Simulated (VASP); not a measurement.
Ti2Cd, 6 atoms in the cell. Symmetry: C2/m, No. 12, monoclinic system. Conventional cell: a = 13.483 Å, b = 2.820 Å, c = 2.820 Å, α = 90.00°, β = 99.77°, γ = 90.00°. Within 3.6 Å of Ti (site symmetry m) lie 8 Ti at 2.76 to 2.82 Å and 4 Cd at 3.03 to 3.13 Å. Cd (site symmetry 2/m) has 4 Cd at 2.82 Å and 8 Ti at 3.03 to 3.13 Å within 3.7 Å.  This cell differs from its parent crystal: shear of c along a, cell held: +4.0 %, then relaxed in part.

```yaml
Program: VASP 6.6.1
Task: single point
Functional: PBEsol
Potentials_or_basis: VASP PAW PBE potentials, release 64 (Ti_sv, Cd)
Cutoff: 520 eV
k_mesh: 12 × 12 × 4
Occupations: gaussian, width 0.1 eV
Spin: no spin polarisation
Dipole_correction: no
Further_INCAR_settings: ALGO = Normal; EDIFF = 1e-07; NBANDS = 45
```

Potentials or basis: VASP PAW PBE potentials, release 64 (Ti_sv, Cd).

Command:

```sh
$ cat potpaw_PBE.64/Ti_sv/POTCAR potpaw_PBE.64/Cd/POTCAR > POTCAR
$ mpirun -np 1 vasp_std > vasp.out
```

Hardware: 1 thread of Intel(R) Xeon(R) 6975P-C (Granite Rapids), on a shared host.

Q: Estimate the wall time of this run.

A: Wall time 7.4 min on 1 thread of Intel(R) Xeon(R) 6975P-C (Granite Rapids) (shared host), peak memory 0.73 GiB. Counts: scf iterations 16, k points 182.
